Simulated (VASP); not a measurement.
# CdSe (I-4m2) in VASP: single point with HSE06

Aim: the single point of CdSe with HSE06.

Everything below comes from runs of VASP 6.6.1. Logs are shortened: lines on timing, memory, paths and dates and some standing lists are left out, and cuts for length are marked.

## (1) The cell of the first run

It takes space group I-4m2 (No. 119, tetragonal). The conventional cell has a = 4.338 Å, b = 4.338 Å, c = 6.309 Å, α = 90.00°, β = 90.00°, γ = 90.00°. Cd (site symmetry -4m2) has 4 Se at 2.68 Å within 3.5 Å. Within 3.5 Å of Se (site symmetry -4m2) lie 4 Cd at 2.68 Å.

## (2) Single point, HSE06 (uniaxial x strain +2.8%)

POSCAR reads:

```
CdSe
1.0
    0.0000000000      3.0677809644      3.0677809644
    3.1545991657      0.0000000000      3.0677809644
    3.1545991657      3.0677809644      0.0000000000
Cd Se
1 1
Direct
    0.0000000000      0.0000000000      0.0000000000
    0.2500000000      0.2500000000      0.2500000000
```

INCAR.step1 reads:

```
SYSTEM = CdSe
  PREC = Accurate
  ENCUT = 520
  EDIFF = 1E-5
  ISMEAR = 0
  SIGMA = 0.01
  LREAL = .FALSE.
  LASPH = .TRUE.
  NELM = 80
  ALGO = Normal
  ISIF = 2
  LWAVE = .TRUE.
  LCHARG = .FALSE.
  GGA = PE
  NBANDS = 16
  KPAR = 2
```

INCAR.step2 reads:

```
SYSTEM = CdSe
  PREC = Accurate
  ENCUT = 520
  EDIFF = 1E-7
  ISMEAR = 0
  SIGMA = 0.01
  LREAL = .FALSE.
  LASPH = .TRUE.
  NELM = 80
  ALGO = Normal
  ISIF = 2
  LWAVE = .FALSE.
  LCHARG = .FALSE.
  GGA = PE
  LHFCALC = .TRUE.
  HFSCREEN = 0.2079
  PRECFOCK = Normal
  ISTART = 1
  NBANDS = 16
  KPAR = 2
```

KPOINTS reads:

```
regular mesh
0
G
  6 6 6
  0 0 0
```

Potentials or basis: VASP PAW PBE potentials, release 64 (Cd, Se).

Run with:

```console
> cat potpaw_PBE.64/Cd/POTCAR potpaw_PBE.64/Se/POTCAR > POTCAR
> cp INCAR.step1 INCAR
> mpirun -np 2 vasp_std > vasp.out
> cp INCAR.step2 INCAR
> mpirun -np 2 vasp_std > vasp.out
```

OUTCAR:

```text
SYSTEM = CdSe
   PREC = Accurate
   ENCUT = 520
   EDIFF = 1E-7
   ISMEAR = 0
   LREAL = .FALSE.
   LASPH = .TRUE.
   NELM = 80
   ISIF = 2
   GGA = PE
   LHFCALC = .TRUE.
   HFSCREEN = 0.2079
   PRECFOCK = Normal
   ISTART = 1

 ion  position               nearest neighbor table
   1  0.000  0.000  0.000-   2 2.68   2 2.68   2 2.68   2 2.68
   2  0.250  0.250  0.250-   1 2.68   1 2.68   1 2.68   1 2.68

  LATTYP: Found a body centered tetragonal cell.
 ALAT       =     4.3384974462
 C/A-ratio  =     1.4542358062

  Lattice vectors:

 A1 = (   3.1545991657,   0.0000000000,   3.0677809644)
 A2 = (   3.1545991657,   0.0000000000,  -3.0677809644)
 A3 = (  -3.1545991657,   3.0677809644,   0.0000000000)

Analysis of symmetry for initial positions (statically):
=====================================================================
 Subroutine PRICEL returns:
 Original cell was already a primitive cell.

 Routine SETGRP: Setting up the symmetry group for a
 body centered tetragonal supercell.

 Subroutine GETGRP returns: Found  8 space group operations
 (whereof  8 operations were pure point group operations)
 out of a pool of 16 trial point group operations.

The static configuration has the point symmetry D_2d.

Analysis of symmetry for dynamics (positions and initial velocities):
=====================================================================
 Subroutine PRICEL returns:
 Original cell was already a primitive cell.

 Routine SETGRP: Setting up the symmetry group for a
 body centered tetragonal supercell.

 Subroutine GETGRP returns: Found  8 space group operations
 (whereof  8 operations were pure point group operations)
 out of a pool of 16 trial point group operations.

The dynamic configuration has the point symmetry D_2d.

 Subroutine INISYM returns: Found  8 space group operations
 (whereof  8 operations are pure point group operations),
 and found     1 'primitive' translations

----------------------------------------------------------------------------------------

                                     Primitive cell

  volume of cell :      59.3776

  direct lattice vectors                    reciprocal lattice vectors
     0.000000000  3.067780964  3.067780964    -0.158498742  0.162984257  0.162984257
     3.154599166  0.000000000  3.067780964     0.158498742 -0.162984257  0.162984257
     3.154599166  3.067780964  0.000000000     0.158498742  0.162984257 -0.162984257

  length of vectors
     4.338497446  4.400315437  4.400315437     0.279731277  0.279731277  0.279731277

  position of ions in fractional coordinates (direct lattice)
     0.000000000  0.000000000  0.000000000
     0.250000000  0.250000000  0.250000000

  ion indices of the primitive-cell ions
   primitive index   ion index
                 1           1
                 2           2

----------------------------------------------------------------------------------------

 KPOINTS: regular mesh

Automatic generation of k-mesh.
 Grid dimensions read from file:
 generate k-points for:    6    6    6

 Generating k-lattice:

  Cartesian coordinates                     Fractional coordinates (reciprocal lattice)
    -0.026416457  0.027164043  0.027164043     0.166666667  0.000000000  0.000000000
     0.026416457 -0.027164043  0.027164043     0.000000000  0.166666667 -0.000000000
     0.026416457  0.027164043 -0.027164043     0.000000000 -0.000000000  0.166666667

  Length of vectors
     0.046621879  0.046621879  0.046621879

  Shift w.r.t. Gamma in fractional coordinates (k-lattice)
     0.000000000  0.000000000  0.000000000

 Subroutine IBZKPT returns following result:
 ===========================================

 Found     30 irreducible k-points:

 Following reciprocal coordinates:
            Coordinates               Weight
  0.000000  0.000000  0.000000      1.000000
  0.166667 -0.000000 -0.000000      8.000000
  0.333333 -0.000000 -0.000000      8.000000
  0.500000 -0.000000 -0.000000      4.000000
  0.166667  0.166667  0.000000      4.000000
  0.333333  0.166667 -0.000000     16.000000
[... 16 lines left out ...]
 -0.333333  0.500000  0.166667      4.000000
  0.333333 -0.333333  0.166667      8.000000
 [... further k-points ...]
   k-points           NKPTS =     30   k-points in BZ     NKDIM =    216   number of bands    NBANDS=     16
   number of dos      NEDOS =    301   number of ions     NIONS =      2
   total plane-waves  NPLWV =  41472
   dimension x,y,z NGX =    32 NGY =   36 NGZ =   36
   dimension x,y,z NGXF=    64 NGYF=   72 NGZF=   72
   ions per type =               1   1
   NGX,Y,Z   is equivalent  to a cutoff of  12.26, 13.60, 13.60 a.u.
   NGXF,Y,Z  is equivalent  to a cutoff of  24.52, 27.20, 27.20 a.u.
 SYSTEM =  CdSe
   PREC   = accura    normal or accurate (medium, high low for compatibility)
   ISTART =      1    job   : 0-new  1-cont  2-samecut
   ICHARG =      0    charge: 1-file 2-atom 10-const
   ISPIN  =      1    spin polarized calculation?
   LNONCOLLINEAR =      F non collinear calculations
   LSORBIT =      F    spin-orbit coupling
   LASPH  =      T    aspherical Exc in radial PAW
   ENCUT  =  520.0 eV  38.22 Ry    6.18 a.u.   8.07  8.18  8.18*2*pi/ulx,y,z
   NELM   =     80;   NELMIN=  2; NELMDL=  0     # of ELM steps
   EDIFF  = 0.1E-06   stopping-criterion for ELM
   LREAL  =      F    real-space projection
   EDIFFG = 0.1E-05   stopping-criterion for IOM
   NSW    =      0    number of steps for IOM
   IBRION =     -1    ionic relax: 0-MD 1-quasi-New 2-CG
   NFREE  =      0    steps in history (QN), initial steepest desc. (CG)
   ISIF   =      2    stress and relaxation
   ISYM   =      3    0-nonsym 1-usesym 2-fastsym
   POTIM  = 0.5000    time-step for ionic-motion
   TEBEG  =    0.0;   TEEND  =   0.0 temperature during run
   PSTRESS=    0.0 pullay stress
   NELECT =      18.0000    total number of electrons
   NUPDOWN=      -1.0000    fix difference up-down
   EMIN   =  10.00;   EMAX   =-10.00  energy-range for DOS
   EFERMI =   0.00;   METHOD = LEGACY
   ISMEAR =     0;   SIGMA  =   0.01  broadening in eV -4-tet -1-fermi 0-gaus
   EFERMI_NEDOS =   21; number of points for ismear=-14 and -15
   IALGO  =     38    algorithm
   IMIX   =      1    mixing-type and parameters
     AMIX     =   0.40;   BMIX     =  1.00
     AMIX_MAG =   1.60;   BMIX_MAG =  1.00
  volume/ion in A,a.u.               =      29.69       200.35
  Fermi-wavevector in a.u.,A,eV,Ry     =   1.099743  2.078214 16.455370  1.209436
  Thomas-Fermi vector in A             =   2.236143
   LORBIT       =      0    0 simple, 1 ext, 2 COOP (PROOUT), +10 PAW based schemes
   GGA     = PE    functional components
   LHFCALC =     T    Hartree Fock is set to
   PRECFOCK=normal    Normal, Fast or Accurate (Low or Medium for compatibility)
   ENCUT4O =  -1.0   cutoff for four orbital integrals eV
   NKREDX  =     1    reduce k-point grid by
   NKREDY  =     1    reduce k-point grid by
   NKREDZ  =     1    reduce k-point grid by
   AEXX    =    0.2500 exact exchange contribution
   HFSCREEN=    0.2079 screening length (either q_TF or 0.3 A-1)
   HFSCREENC=   0.2079 screening length for correlation (either q_TF or 0.3 A-1)
   ENCUTFOCK=  -1.0 apply spherical cutoff to Coloumb kernel
   IVDW    =     0    specifies the selected vdW correction
   LEPSILON=     F    determine dielectric tensor
   LRPA    =     F    only Hartree local field effects (RPA)
 non-spin polarized calculation
 Gauss-broadening in eV      SIGMA  =   0.01
  energy-cutoff  :      520.00
  volume of cell :       59.38
 maximum number of plane-waves:      1620
  NGX = 28; NGY = 28; NGZ = 28

 number of electron      18.0000000 magnetization

 Free energy of the ion-electron system (eV)
  ---------------------------------------------------
  ext. energy  EPLUGINS =         0.00000000
  ---------------------------------------------------
  free energy    TOTEN  =        -6.84172095 eV

  energy without entropy =       -6.84172095  energy(sigma->0) =       -6.84172095

 E-fermi :   0.0204     XC(G=0):  -7.1994

 val. band max:       -0.0315729872   @ k =   0.0000   0.0000   0.0000
 cond. band min:       1.3516452259   @ k =   0.0000   0.0000   0.0000
 fundamental gap:      1.3832182131
 Fermi energy:         0.0204416166

 k-point     1 :       0.0000    0.0000    0.0000
  band No.  band energies     occupation
      1     -13.4550      2.00000
      2      -9.0557      2.00000
      3      -9.0442      2.00000
      4      -9.0442      2.00000
      5      -8.7299      2.00000
      6      -8.7269      2.00000
[... 8 lines left out ...]
     15      11.8038      0.00000
     16      12.2610      0.00000

 k-point     2 :       0.1667   -0.0000   -0.0000
  band No.  band energies     occupation
      1     -13.3662      2.00000
      2      -9.0282      2.00000
      3      -9.0199      2.00000
      4      -8.9554      2.00000
      5      -8.7292      2.00000
      6      -8.7288      2.00000
[... 8 lines left out ...]
     15      11.1756      0.00000
     16      11.4778      0.00000

 k-point     3 :       0.3333   -0.0000   -0.0000
  band No.  band energies     occupation
      1     -13.1879      2.00000
      2      -8.9878      2.00000
      3      -8.9782      2.00000
      4      -8.7239      2.00000
      5      -8.7204      2.00000
      6      -8.6670      2.00000
[... 8 lines left out ...]
     15      11.5007      0.00000
     16      11.5366      0.00000

 k-point     4 :       0.5000   -0.0000   -0.0000
  band No.  band energies     occupation
      1     -13.0992      2.00000
      2      -8.9732      2.00000
      3      -8.9623      2.00000
      4      -8.7157      2.00000
      5      -8.7066      2.00000
      6      -8.4368      2.00000
[... 8 lines left out ...]
     15      13.0546      0.00000
     16      13.2139      0.00000
[... 324 lines left out ...]
 k-point    22 :       0.3333    0.5000    0.1667
  band No.  band energies     occupation
      1     -13.0709      2.00000
      2      -8.9336      2.00000
      3      -8.9072      2.00000
      4      -8.7826      2.00000
      5      -8.7052      2.00000
      6      -8.4656      2.00000
[... 8 lines left out ...]
     15      12.9715      0.00000
     16      14.0118      0.00000

 k-point    23 :      -0.3333    0.5000    0.1667
  band No.  band energies     occupation
      1     -12.9885      2.00000
      2      -8.8844      2.00000
      3      -8.8716      2.00000
      4      -8.7881      2.00000
      5      -8.7027      2.00000
      6      -8.2769      2.00000
[... 8 lines left out ...]
     15      13.6874      0.00000
     16      13.8223      0.00000

 k-point    24 :       0.3333   -0.3333    0.1667
  band No.  band energies     occupation
      1     -13.0138      2.00000
      2      -8.9221      2.00000
      3      -8.8904      2.00000
      4      -8.7591      2.00000
      5      -8.7173      2.00000
      6      -8.3023      2.00000
[... 8 lines left out ...]
     15      12.8595      0.00000
     16      14.2529      0.00000

 [... further k-points ...]
[... 5 lines left out ...]
  --------------------------------------------------------------------------------------
  -------------------------------------------------------------------------------------
  Total       -0.5166826     -0.2957947     -0.2957947      0.0000000      0.0000000     -0.0000000
  in kB      -13.9415665     -7.9813820     -7.9813820      0.0000000      0.0000000     -0.0000000
  external PRESSURE =      -9.9681102 kB  Pullay stress =       0.0000000 kB

 VOLUME and BASIS-vectors are now :
 -----------------------------------------------------------------------------
  energy-cutoff  :      520.00
  volume of cell :       59.38
      direct lattice vectors                 reciprocal lattice vectors
     0.000000000  3.067780964  3.067780964    -0.158498742  0.162984257  0.162984257
     3.154599166  0.000000000  3.067780964     0.158498742 -0.162984257  0.162984257
     3.154599166  3.067780964  0.000000000     0.158498742  0.162984257 -0.162984257

 POSITION                                       TOTAL-FORCE (eV/Angst)
 -----------------------------------------------------------------------------------
      0.00000      0.00000      0.00000        -0.000000     -0.000000     -0.000000
      1.57730      1.53389      1.53389         0.000000      0.000000      0.000000
 -----------------------------------------------------------------------------------
    total drift:                               -0.000003      0.000004      0.000003

  FREE ENERGIE OF THE ION-ELECTRON SYSTEM (eV)
  ---------------------------------------------------
  free  energy   TOTEN  =        -6.8417209540 eV

  energy  without entropy=       -6.8417209540  energy(sigma->0) =       -6.84172095
```

Run time: 44 min. Hardware: 2 MPI ranks of Intel Xeon 6975P-C (Granite Rapids), shared host; peak memory 0.33 GiB.

What came out:

```yaml
Free_energy: -6.8417 eV
Pressure: -1.0 GPa
Band_gap_on_the_k_mesh: 1.38 eV
```

Levels at points of the mesh, in eV from the valence-band top:
| k point | band 5 | band 6 | band 7 | band 8 | band 9 | band 10 | band 11 | band 12 | band 13 | band 14 |
| --- | --- | --- | --- | --- | --- | --- | --- | --- | --- | --- |
| (0.00, 0.00, 0.00) | -8.70 | -8.70 | -0.09 | 0.00 | 0.00 | 1.38 | 6.94 | 6.94 | 6.94 | 10.72 |
| (0.50, 0.00, 0.00) | -8.68 | -8.41 | -4.37 | -0.81 | -0.69 | 3.26 | 7.32 | 7.52 | 8.30 | 10.98 |
| (0.50, 0.50, 0.00) | -8.65 | -8.31 | -4.06 | -1.88 | -1.83 | 3.98 | 4.57 | 10.09 | 11.03 | 11.36 |
| (0.00, 0.50, 0.50) | -8.65 | -8.36 | -4.21 | -1.74 | -1.74 | 4.07 | 4.81 | 9.85 | 11.24 | 11.24 |

Caveat: the cell differs from its parent crystal (uniaxial x strain +2.8%); the structure was generated, so it needn't be the stable form of CdSe; the PAW data sets were made with another functional, which shifts forces and pressure a little.
